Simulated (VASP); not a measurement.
Input of a VASP 6.6.1 run:

The input POSCAR:

```
CuO
1.0
    2.3906349594     -1.7470044264      0.0000000000
    2.3906349594      1.7470044264      0.0000000000
   -0.8774277226      0.0000000000      5.1586693681
Cu O
2 2
Direct
    0.0032000000      0.4968000000      0.0000000000
    0.4968000000      0.0032000000      0.5000000000
    0.5714000000      0.4056000000      0.2537000000
    0.4056000000      0.5714000000      0.7537000000
```

INCAR.step1

```
SYSTEM = CuO
PREC = Accurate
ENCUT = 520
ISMEAR = -1
SIGMA = 0.05
LREAL = .FALSE.
LASPH = .TRUE.
NELM = 60
NBANDS = 25
GGA = PE
ALGO = Normal
EDIFF = 1E-4
LWAVE = .TRUE.
LCHARG = .FALSE.
```

File INCAR.step2:

```
SYSTEM = CuO
PREC = Accurate
ENCUT = 520
EDIFF = 1E-6
ISMEAR = -1
SIGMA = 0.05
LREAL = .FALSE.
LASPH = .TRUE.
NELM = 60
ALGO = Normal
ISIF = 2
LWAVE = .FALSE.
LCHARG = .FALSE.
METAGGA = R2SCAN
LMIXTAU = .TRUE.
NBANDS = 25
ISTART = 1
```

The input KPOINTS:

```
Automatic mesh
0
G
  10 10 5
  0 0 0
```

Potentials or basis: VASP PAW PBE potentials, release 64 (Cu, O).

The run is started by

```console
$ cat potpaw_PBE.64/Cu/POTCAR potpaw_PBE.64/O/POTCAR > POTCAR
$ cp INCAR.step1 INCAR
$ mpirun -np 1 vasp_std > vasp.out
$ cp INCAR.step2 INCAR
$ mpirun -np 1 vasp_std > vasp.out
```

(1) Predict the pressure.

(2) Estimate the band gap on the k mesh.

Results:

(1) -9.7 GPa.

(2) zero (bands 17 and 18 overlap by 0.59 eV).

Caveat: the stress differs along the axes, from -12 to -6 GPa; the PAW data sets were made with another functional, which shifts forces and pressure a little; semilocal functionals often make such compounds metallic where correlation or magnetic order opens a gap, which also shifts bond lengths.

Run time: the r2SCAN single point behind this (4 atoms in its input) took 9.6 min (wall time) on one MPI rank of Intel Xeon 8259CL. The host was shared with other jobs.
